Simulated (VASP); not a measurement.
Wanted: the native input for a VASP 6.6.1 run.

```yaml
Task: single point
Functional: PBEsol
Potentials_or_basis: VASP PAW PBE potentials, release 64 (Pd)
Cutoff: 500 eV
k_mesh: 18 × 18 × 18
Occupations: gaussian, width 0.1 eV
Spin: no spin polarisation
Dipole_correction: no
Further_INCAR_settings: ALGO = Normal; EDIFF = 1e-06; NBANDS = 11
```

The structure of Pd lies in POSCAR:

```
Pd
1.0
    0.0000000000      1.9374870318      1.9374870318
    1.9374870318      0.0000000000      1.9374870318
    1.9374870318      1.9374870318      0.0000000000
Pd
1
Direct
    0.0000000000      0.0000000000      0.0000000000
```

These files were run (other wordings do the same):

INCAR

```
PREC     = Accurate       # precision mode
ENCUT    = 500            # plane-wave cutoff, eV
EDIFF    = 1E-6           # SCF threshold, eV
ISMEAR   = 0              # smearing method
SIGMA    = 0.1            # smearing width, eV
LREAL    = F              # projectors in reciprocal space
LASPH    = T              # aspherical terms in the spheres
NELM     = 120            # most SCF steps
ALGO     = Normal         # electronic algorithm
ISIF     = 2              # what is computed and relaxed
LWAVE    = F              # write WAVECAR
LCHARG   = T              # write CHGCAR
GGA      = PS             # functional
LELF     = T              # ELF
LVHAR    = T            
NBANDS   = 11             # bands
GGA_COMPAT= F
```

KPOINTS

```
regular mesh
0
Gamma
  18 18 18
```

Potentials or basis: VASP PAW PBE potentials, release 64 (Pd).

The run is started by

```bash
$ cat potpaw_PBE.64/Pd/POTCAR > POTCAR
$ mpirun -np 1 vasp_std > vasp.out
```

Results of the run:

```
Pressure               : -0.3 GPa
Band gap on the k mesh : zero (bands 5 and 6 overlap by 1.62 eV)
```

Caveat: the PAW data sets were made with another functional, which shifts forces and pressure a little.

Run time: 26 s on 1 thread of Intel Xeon 8481C, on a shared host, peak memory 0.14 GiB.
